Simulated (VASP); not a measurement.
## InGaSe: single point with PBE

The system is InGaSe.

```
CELL_PARAMETERS angstrom
4.66327 0.00000 0.00000
-2.33163 4.03851 0.00000
0.00000 0.00000 4.28266
ATOMIC_POSITIONS crystal
In 0.00000 0.00000 0.00000
Ga 0.66667 0.33333 0.50000
Se 0.33333 0.66667 0.50000
```

The cell was generated, and may not be a known phase.

```yaml
Program: VASP 6.6.1
Task: single point
Functional: PBE
Potentials_or_basis: VASP PAW PBE potentials, release 64 (In_d, Ga_d, Se)
Cutoff: 500 eV
k_mesh: 4 × 4 × 3
Occupations: gaussian, width 0.15 eV
Spin: no spin polarisation
```

```yaml
Pressure: -0.5 GPa
Band_gap_on_the_k_mesh: zero (bands 16 and 17 overlap by 0.17 eV)
```

Stress tensor (GPa, compression positive):
```
-0.46  0.00  0.00
 0.00 -0.46  0.00
 0.00  0.00 -0.65
```

Levels at points of the mesh, in eV from the Fermi level:
```tsv
k point	band 14	band 15	band 16	band 17	band 18	band 19
(0.00, 0.00, 0.00)	-3.18	-2.76	-1.86	0.58	0.58	3.27
(0.50, 0.00, 0.00)	-4.15	-1.86	0.24	1.72	1.99	3.50
```

Wall time 10 s on 1 thread of Intel Xeon 8481C, on a shared host, peak memory 0.2 GiB.

Caveat: the k points lie up to 0.49 Å⁻¹ apart; spin-orbit coupling is left out, which moves the levels of the heavy elements.
